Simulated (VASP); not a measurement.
Wanted: the native input for a VASP 6.6.1 run.

- Task: single point
- Functional: PBE
- Dispersion: D3(BJ)
- Potentials or basis: VASP PAW PBE potentials, release 64 (Ge_d, Se)
- Cutoff: 410 eV
- k mesh: 8 × 9 × 1
- Occupations: gaussian, width 0.05 eV
- Spin: no spin polarisation
- Dipole correction: yes
- Further INCAR settings: ALGO = Normal; EDIFF = 1e-06; NBANDS = 28; NELMDL = -8

The structure of GeSe lies in POSCAR:

```
GeSe
1.0
    4.2468307315      0.0000000000      0.0000000000
    0.0000000000      3.9557685445      0.0000000000
    0.0000000000      0.0000000000     22.7720001354
Ge Se
2 2
Direct
    0.0712845927      0.2500000000      0.5532472392
    0.5712891113      0.7500000000      0.4467541631
    0.4887151208      0.7500000000      0.5569857479
   -0.0112888248      0.2500000000      0.4430128498
```

One way to write it, as run:

INCAR

```
SYSTEM = GeSe
PREC = Accurate ; ENCUT = 410
EDIFF = 1E-6 ; ISMEAR = 0
SIGMA = 0.05 ; LREAL = .FALSE.
LASPH = .TRUE. ; NELM = 120
ALGO = Normal ; ISIF = 2
LWAVE = .FALSE. ; LCHARG = .TRUE.
LDIPOL = .TRUE. ; IDIPOL = 3
DIPOL = 0.5 0.5 0.500 ; GGA = PE
IVDW = 12 ; LELF = .TRUE.
LVHAR = .TRUE. ; LVACPOTAV = .TRUE.
NBANDS = 28 ; GGA_COMPAT = .FALSE.
NELMDL = -8
```

KPOINTS

```
Automatic mesh
0
G
  8 9 1
  0 0 0
```

Potentials or basis: VASP PAW PBE potentials, release 64 (Ge_d, Se).

Launch:

```sh
$ cat potpaw_PBE.64/Ge_d/POTCAR potpaw_PBE.64/Se/POTCAR > POTCAR
$ mpirun -np 1 vasp_std > vasp.out
```

Results of the run:

```
Largest force              : 0.013 eV/Å
Band gap on the k mesh     : 1.17 eV (least direct gap 1.19 eV)
Dispersion energy per atom : -0.236 eV
```

It took 9.1 min on 1 thread of Intel Xeon 8259CL (shared host), peak memory 0.44 GiB.
